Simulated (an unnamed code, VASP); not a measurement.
## ZnSe in VASP and in the unnamed code

File INCAR:

```
ALGO = Normal ; EDIFF = 1E-6
ENCUT = 500 ; GGA = PE
GGA_COMPAT = F ; ISIF = 2
ISMEAR = 0 ; LASPH = T
LCHARG = F ; LREAL = F
LWAVE = F ; NBANDS = 16
NELM = 120 ; PREC = Accurate
SIGMA = 0.05
```

The input KPOINTS:

```
k-points
0
Gamma
  8 8 8
```

POSCAR

```
ZnSe
1.0
    0.0000000000      2.8564471785      2.8564471785
    2.8564471785      0.0000000000      2.8564471785
    2.8564471785      2.8564471785      0.0000000000
Zn Se
1 1
Direct
    0.0000000000      0.0000000000      0.0000000000
    0.7500000000      0.7500000000      0.7500000000
```

Input for the unnamed code:

```yaml
crystal:
  lattice:
    - [0.0, 2.8564471785, 2.8564471785]
    - [2.8564471785, 0.0, 2.8564471785]
    - [2.8564471785, 2.8564471785, 0.0]
  atoms:
    - { symbol: Zn, position: [0.0, 0.0, 0.0] }
    - { symbol: Se, position: [0.75, 0.75, 0.75] }
basis:
  ecutwfc: 420
  ecutrho_ratio: 4
kpoints:
  mp_grid: { grid: [8, 8, 8] }
hamiltonian:
  xc: pbe
scf:
  occupations: { method: gaussian, width: 0.05 }
output:
  forces: true
  stress: true
  eigenvalues: true
```

Alike in both runs: task single point; functional PBE; k mesh 8 × 8 × 8; occupations gaussian, width 0.05 eV; no spin polarisation.

|  | VASP | unnamed code |
| --- | --- | --- |
| version | VASP 6.6.1 | unnamed code |
| potentials or method | VASP PAW PBE potentials, release 64 (Zn, Se) | scalar-relativistic, plane waves, PAW |
| plane-wave cutoff (eV) | 500 | 420 |
| valence electrons in the cell | 18 | 28 |

```csv
,VASP,unnamed code,unnamed code less VASP
gap on the k mesh at the Fermi level (eV),1.19,1.19,-0.001
least direct gap on the mesh (eV),1.19,1.19,-0.001
pressure (GPa),0.8,0.6,-0.21
```

The functional is the same, so the differences come from potentials, cutoffs and numerics. VASP's potentials hold 18 valence electrons a cell and the unnamed code's 28, so a difference there can come from the potentials and not from the codes.

Run times:

|  | VASP | unnamed code |
| --- | --- | --- |
| wall time | not given | 1.3 s |
| run on | 1 core | 8 threads |
| processor | AMD EPYC 9R45 (Zen 5) | not recorded |
| launch command | `mpirun -np 1 vasp_std > vasp.out` | `dft run input.yaml --threads 8 --pin off --max-ram 12288MiB --backend cpu --events-out ev --progress --plain --runs-dir out` |

Each run was timed once on a shared host, so it is rough. A run may also have computed things that aren't shown. The unnamed code was a development build. These times show the scale of the cost.
